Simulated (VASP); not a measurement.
# GaSb (F-43m) in VASP: single point with PBE

Aim: the single point of GaSb with PBE.

All numbers are computed with VASP 6.6.1; they aren't measurements. Logs are shortened: lines on timing, memory, paths and dates and some standing lists are left out, and cuts for length are marked.

## (1) The cell of the first run

The structure is cubic, space group F-43m (No. 216). The conventional cell has a = 6.137 Å, b = 6.137 Å, c = 6.137 Å, α = 90.00°, β = 90.00°, γ = 90.00°. Within 3.5 Å of Ga (site symmetry -43m) lie 4 Sb at 2.66 Å. Within 3.5 Å of Sb (site symmetry -43m) lie 4 Ga at 2.66 Å.

## (2) Single point, PBE

Input file POSCAR:

```
GaSb
1.0
    0.0000000000      3.0686040000      3.0686040000
    3.0686040000      0.0000000000      3.0686040000
    3.0686040000      3.0686040000      0.0000000000
Ga Sb
1 1
Direct
    0.0000000000      0.0000000000      0.0000000000
    0.7500000000      0.7500000000      0.7500000000
```

Input file INCAR.step1:

```
ALGO = Normal ; EDIFF = 1E-6
ENCUT = 400 ; GGA = PE
GGA_COMPAT = False ; ISIF = 2
ISMEAR = -1 ; LASPH = True
LCHARG = True ; LORBIT = 11
LREAL = False ; LWAVE = False
NBANDS = 16 ; NEDOS = 2001
NELM = 120 ; PREC = Accurate
SIGMA = 0.1
```

Input file KPOINTS.step1:

```
k-points
0
Gamma
  6 6 6
```

Input file INCAR.step2:

```
ALGO = Normal ; EDIFF = 1E-6
ENCUT = 400 ; GGA = PE
GGA_COMPAT = False ; ICHARG = 11
ISIF = 2 ; ISMEAR = -5
LASPH = True ; LCHARG = False
LORBIT = 11 ; LREAL = False
LWAVE = False ; NEDOS = 2001
NELM = 120 ; PREC = Accurate
SIGMA = 0.1
```

Input file KPOINTS.step2:

```
k-points
0
Gamma
  9 9 9
```

Potentials or basis: VASP PAW PBE potentials, release 64 (Ga_d, Sb).

On the command line:

```
$ cat potpaw_PBE.64/Ga_d/POTCAR potpaw_PBE.64/Sb/POTCAR > POTCAR
$ cp INCAR.step1 INCAR
$ cp KPOINTS.step1 KPOINTS
$ mpirun -np 1 vasp_std > vasp.out
$ cp INCAR.step2 INCAR
$ cp KPOINTS.step2 KPOINTS
$ mpirun -np 1 vasp_std > vasp.out
```

OUTCAR:

```text
EDIFF = 1E-6
   ENCUT = 400
   GGA = PE
   ICHARG = 11
   ISIF = 2
   ISMEAR = -5
   LASPH = True
   LORBIT = 11
   LREAL = False
   NELM = 120
   PREC = Accurate

 ion  position               nearest neighbor table
   1  0.000  0.000  0.000-   2 2.66   2 2.66   2 2.66   2 2.66
   2  0.750  0.750  0.750-   1 2.66   1 2.66   1 2.66   1 2.66

  LATTYP: Found a face centered cubic cell.
 ALAT       =     6.1372080000

  Lattice vectors:

 A1 = (   0.0000000000,   3.0686040000,   3.0686040000)
 A2 = (   3.0686040000,   0.0000000000,   3.0686040000)
 A3 = (   3.0686040000,   3.0686040000,   0.0000000000)

Analysis of symmetry for initial positions (statically):
=====================================================================
 Subroutine PRICEL returns:
 Original cell was already a primitive cell.

 Routine SETGRP: Setting up the symmetry group for a
 face centered cubic supercell.

 Subroutine GETGRP returns: Found 24 space group operations
 (whereof 24 operations were pure point group operations)
 out of a pool of 48 trial point group operations.

The static configuration has the point symmetry T_d .

Analysis of symmetry for dynamics (positions and initial velocities):
=====================================================================
 Subroutine PRICEL returns:
 Original cell was already a primitive cell.

 Routine SETGRP: Setting up the symmetry group for a
 face centered cubic supercell.

 Subroutine GETGRP returns: Found 24 space group operations
 (whereof 24 operations were pure point group operations)
 out of a pool of 48 trial point group operations.

The dynamic configuration has the point symmetry T_d .

 Subroutine INISYM returns: Found 24 space group operations
 (whereof 24 operations are pure point group operations),
 and found     1 'primitive' translations

----------------------------------------------------------------------------------------

                                     Primitive cell

  volume of cell :      57.7900

  direct lattice vectors                    reciprocal lattice vectors
     0.000000000  3.068604000  3.068604000    -0.162940542  0.162940542  0.162940542
     3.068604000  0.000000000  3.068604000     0.162940542 -0.162940542  0.162940542
     3.068604000  3.068604000  0.000000000     0.162940542  0.162940542 -0.162940542

  length of vectors
     4.339661394  4.339661394  4.339661394     0.282221298  0.282221298  0.282221298

  position of ions in fractional coordinates (direct lattice)
     0.000000000  0.000000000  0.000000000
     0.750000000  0.750000000  0.750000000

  ion indices of the primitive-cell ions
   primitive index   ion index
                 1           1
                 2           2

----------------------------------------------------------------------------------------

 KPOINTS: k-points

Automatic generation of k-mesh.
 Grid dimensions read from file:
 generate k-points for:    9    9    9

 Generating k-lattice:

  Cartesian coordinates                     Fractional coordinates (reciprocal lattice)
    -0.018104505  0.018104505  0.018104505     0.111111111  0.000000000  0.000000000
     0.018104505 -0.018104505  0.018104505     0.000000000  0.111111111  0.000000000
     0.018104505  0.018104505 -0.018104505     0.000000000  0.000000000  0.111111111

  Length of vectors
     0.031357922  0.031357922  0.031357922

  Shift w.r.t. Gamma in fractional coordinates (k-lattice)
     0.000000000  0.000000000  0.000000000

 TETIRR: Found    115 inequivalent tetrahedra from     4374

 Subroutine IBZKPT returns following result:
 ===========================================

 Found     35 irreducible k-points:

 Following reciprocal coordinates:
            Coordinates               Weight
  0.000000  0.000000  0.000000      1.000000
  0.111111  0.000000  0.000000      8.000000
  0.222222  0.000000  0.000000      8.000000
  0.333333  0.000000  0.000000      8.000000
  0.444444  0.000000  0.000000      8.000000
  0.111111  0.111111  0.000000      6.000000
[... 16 lines left out ...]
 -0.333333  0.333333  0.000000     12.000000
  0.444444  0.444444  0.000000      6.000000
 [... further k-points ...]
   k-points           NKPTS =     35   k-points in BZ     NKDIM =     35   number of bands    NBANDS=     13
   number of dos      NEDOS =   2001   number of ions     NIONS =      2
   total plane-waves  NPLWV =  21952
   dimension x,y,z NGX =    28 NGY =   28 NGZ =   28
   dimension x,y,z NGXF=    56 NGYF=   56 NGZF=   56
   ions per type =               1   1
   NGX,Y,Z   is equivalent  to a cutoff of  10.73, 10.73, 10.73 a.u.
   NGXF,Y,Z  is equivalent  to a cutoff of  21.45, 21.45, 21.45 a.u.
 SYSTEM =  unknown system
   PREC   = accura    normal or accurate (medium, high low for compatibility)
   ISTART =      0    job   : 0-new  1-cont  2-samecut
   ICHARG =     11    charge: 1-file 2-atom 10-const
   ISPIN  =      1    spin polarized calculation?
   LNONCOLLINEAR =      F non collinear calculations
   LSORBIT =      F    spin-orbit coupling
   LASPH  =      T    aspherical Exc in radial PAW
   ENCUT  =  400.0 eV  29.40 Ry    5.42 a.u.   7.08  7.08  7.08*2*pi/ulx,y,z
   NELM   =    120;   NELMIN=  2; NELMDL=  0     # of ELM steps
   EDIFF  = 0.1E-05   stopping-criterion for ELM
   LREAL  =      F    real-space projection
   EDIFFG = 0.1E-04   stopping-criterion for IOM
   NSW    =      0    number of steps for IOM
   IBRION =     -1    ionic relax: 0-MD 1-quasi-New 2-CG
   NFREE  =      0    steps in history (QN), initial steepest desc. (CG)
   ISIF   =      2    stress and relaxation
   ISYM   =      2    0-nonsym 1-usesym 2-fastsym
   POTIM  = 0.5000    time-step for ionic-motion
   TEBEG  =    0.0;   TEEND  =   0.0 temperature during run
   PSTRESS=    0.0 pullay stress
   NELECT =      18.0000    total number of electrons
   NUPDOWN=      -1.0000    fix difference up-down
   EMIN   =  10.00;   EMAX   =-10.00  energy-range for DOS
   EFERMI =   0.00;   METHOD = LEGACY
   ISMEAR =    -5;   SIGMA  =   0.10  broadening in eV -4-tet -1-fermi 0-gaus
   EFERMI_NEDOS =   21; number of points for ismear=-14 and -15
   IALGO  =     38    algorithm
   IMIX   =      4    mixing-type and parameters
     AMIX     =   0.40;   BMIX     =  1.00
     AMIX_MAG =   1.60;   BMIX_MAG =  1.00
  volume/ion in A,a.u.               =      28.89       194.99
  Fermi-wavevector in a.u.,A,eV,Ry     =   1.109724  2.097074 16.755390  1.231486
  Thomas-Fermi vector in A             =   2.246267
   LORBIT       =     11    0 simple, 1 ext, 2 COOP (PROOUT), +10 PAW based schemes
   GGA     = PE    functional components
   LHFCALC =     F    Hartree Fock is set to
   AEXX    =    0.0000 exact exchange contribution
   IVDW    =     0    specifies the selected vdW correction
   LEPSILON=     F    determine dielectric tensor
   LRPA    =     F    only Hartree local field effects (RPA)
 non-spin polarized calculation
 Fermi weights with tetrahedron method with Bloechl corrections
  energy-cutoff  :      400.00
  volume of cell :       57.79
 maximum number of plane-waves:      1067

 number of electron      18.0000015 magnetization

 Free energy of the ion-electron system (eV)
  ---------------------------------------------------
  ext. energy  EPLUGINS =         0.00000000
  ---------------------------------------------------
  free energy    TOTEN  =        -7.35472326 eV

  energy without entropy =       -7.35472326  energy(sigma->0) =       -7.35472326

 E-fermi :   4.7840     XC(G=0):  -9.0429

 val. band max:        4.7817343198   @ k =   0.0000   0.0000   0.0000
 cond. band min:       4.7817347885   @ k =   0.0000   0.0000   0.0000
 fundamental gap:      0.0000004687
 Fermi energy:         4.7839965124

 k-point     1 :       0.0000    0.0000    0.0000
  band No.  band energies     occupation
      1     -10.2384      2.00000
      2     -10.2384      2.00000
      3     -10.2384      2.00000
      4     -10.1895      2.00000
      5     -10.1895      2.00000
      6      -6.6306      2.00000
      7       4.7487      2.00000
      8       4.7817      2.00000
      9       4.7817      2.00000
     10       4.7817      0.00001
     11       7.5550      0.00000
     12       7.5550      0.00000
     13       7.5550      0.00000

 k-point     2 :       0.1111    0.0000    0.0000
  band No.  band energies     occupation
      1     -10.2414      2.00000
      2     -10.2368      2.00000
      3     -10.2368      2.00000
      4     -10.1895      2.00000
      5     -10.1895      2.00000
      6      -6.5053      2.00000
      7       2.9958      2.00000
      8       4.5778      2.00000
      9       4.5778      2.00000
     10       5.7515     -0.00000
     11       7.8348      0.00000
     12       7.8348      0.00000
     13       8.0419      0.00000

 k-point     3 :       0.2222    0.0000    0.0000
  band No.  band energies     occupation
      1     -10.2494      2.00000
      2     -10.2335      2.00000
      3     -10.2335      2.00000
      4     -10.1898      2.00000
      5     -10.1898      2.00000
      6      -6.1442      2.00000
      7       1.1906      2.00000
      8       4.1840      2.00000
      9       4.1840      2.00000
     10       5.6383      0.00000
     11       8.3223      0.00000
     12       8.3223      0.00000
     13       9.5108      0.00000
[... 305 lines left out ...]
 k-point    23 :      -0.3333    0.3333    0.0000
  band No.  band energies     occupation
      1     -10.2725      2.00000
      2     -10.2223      2.00000
      3     -10.2203      2.00000
      4     -10.1940      2.00000
      5     -10.1893      2.00000
      6      -4.4573      2.00000
      7      -1.6045      2.00000
      8       1.1165      2.00000
      9       2.8913      2.00000
     10       6.4109      0.00000
     11       9.8911      0.00000
     12      10.7485      0.00000
     13      10.7874      0.00000

 k-point    24 :       0.4444    0.4444    0.0000
  band No.  band energies     occupation
      1     -10.2802      2.00000
      2     -10.2155      2.00000
      3     -10.2155      2.00000
      4     -10.2005      2.00000
      5     -10.1855      2.00000
      6      -4.3885      2.00000
      7      -1.7593      2.00000
      8       2.2847      2.00000
      9       2.2847      2.00000
     10       5.6662      0.00000
     11       6.1828      0.00000
     12      13.0622      0.00000
     13      13.0629      0.00000

 [... further k-points ...]

------------------------ aborting loop because EDIFF is reached ----------------------------------------

  FORCE on cell =-STRESS in cart. coord.  units (eV):
  Direction    XX          YY          ZZ          XY          YZ          ZX
  --------------------------------------------------------------------------------------
  -------------------------------------------------------------------------------------
  Total        0.5976618      0.5976618      0.5976618      0.0000000     -0.0000000      0.0000000
  in kB       16.5696578     16.5696578     16.5696578      0.0000000     -0.0000000      0.0000000
  external PRESSURE =      16.5696578 kB  Pullay stress =       0.0000000 kB

 VOLUME and BASIS-vectors are now :
 -----------------------------------------------------------------------------
  energy-cutoff  :      400.00
  volume of cell :       57.79
      direct lattice vectors                 reciprocal lattice vectors
     0.000000000  3.068604000  3.068604000    -0.162940542  0.162940542  0.162940542
     3.068604000  0.000000000  3.068604000     0.162940542 -0.162940542  0.162940542
     3.068604000  3.068604000  0.000000000     0.162940542  0.162940542 -0.162940542

 POSITION                                       TOTAL-FORCE (eV/Angst)
 -----------------------------------------------------------------------------------
      0.00000      0.00000      0.00000         0.000000      0.000000      0.000000
      4.60291      4.60291      4.60291        -0.000000     -0.000000     -0.000000
 -----------------------------------------------------------------------------------
    total drift:                               -0.000001     -0.000001     -0.000001

  FREE ENERGIE OF THE ION-ELECTRON SYSTEM (eV)
  ---------------------------------------------------
  free  energy   TOTEN  =        -7.3547232632 eV

  energy  without entropy=       -7.3547232632  energy(sigma->0) =       -7.35472326

 total charge

# of ion       s       p       d       tot
------------------------------------------
    1        0.910   0.758   9.961  11.629
    2        1.129   1.334   0.027   2.491
--------------------------------------------------
tot          2.039   2.092   9.988  14.120
```

It took 28 s on 1 thread of Intel Xeon 8481C, shared host; peak memory 0.16 GiB.

Results:

| Quantity | Value |
| --- | --- |
| Valence electrons inside the program's atomic spheres | Ga 11.63; Sb 2.49 |

Levels at points of the mesh, in eV from the Fermi level:
```
           k point  band 5  band 6  band 7  band 8  band 9  band 10  band 11  band 12  band 13
(0.00, 0.00, 0.00)  -14.97  -11.41   -0.04    0.00    0.00     0.00     2.77     2.77     2.77
```

Caveat: spin-orbit coupling is left out, which moves the levels of the heavy elements.
